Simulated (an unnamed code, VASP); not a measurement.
VCu3S4 in VASP and in the unnamed code

```
V Cu S
1.0
     5.37900    0.00000    0.00000
     0.00000    5.37900    0.00000
     0.00000    0.00000    5.37900
V Cu S
1 3 4
Direct
  0.00000 0.00000 0.00000
  0.50000 0.00000 0.00000
  0.00000 0.50000 0.00000
  0.00000 0.00000 0.50000
  0.23500 0.23500 0.23500
  0.23500 0.76500 0.76500
  0.76500 0.76500 0.23500
  0.76500 0.23500 0.76500
```

Alike in both runs: task single point; functional LDA; k mesh 4 × 4 × 4; occupations gaussian, width 0.05 eV; collinear spin; Hubbard terms V d U = 5.0 eV, Cu d U = 5.0 eV.

```csv
,VASP,unnamed code
version,VASP 6.6.1,unnamed code
potentials or method,"VASP PAW LDA potentials, release 64 (V_sv, Cu, S)","scalar-relativistic, plane waves, PAW"
plane-wave cutoff (eV),600,420
valence electrons in the cell,70,94
```

```csv
,VASP,unnamed code,unnamed code less VASP
gap on the k mesh at the Fermi level (eV),1.52,1.55,+0.027
least direct gap on the mesh (eV),1.65,1.69,+0.038
pressure (GPa),-2.5,-1.9,+0.63
rms of the force components (eV/Å),0.025,0.087,+0.0625
```

LDA's correlation is that of Perdew and Zunger in VASP and of Perdew and Wang (1992) in the unnamed code. The programs project onto different local orbitals, so the same U acts differently, and such runs can settle in different states. Atom by atom the forces differ by 0.063 eV/Å (rms over components). VASP's potentials hold 70 valence electrons a cell and the unnamed code's 94, so a difference there can come from the potentials and not from the codes. The unnamed code's warnings: seeded moment not kept, specified occupation not kept, symmetry narrowed by occupation matrices.

Run times:

|  | VASP | unnamed code |
| --- | --- | --- |
| wall time | not given | 47 s |
| run on | 1 core | 4 threads |
| processor | AMD EPYC 7R13 | Arm Neoverse V2 |
| launch command | `mpirun -np 1 vasp_std > vasp.out` | `dft run input.yaml --threads 4 --pin off --max-ram 6144MiB --backend cpu --events-out ev --progress --plain --runs-dir out` |

Each run was timed once on a host shared with other jobs, which can slow it. A run may also have computed things that aren't shown. The unnamed code was a development build.
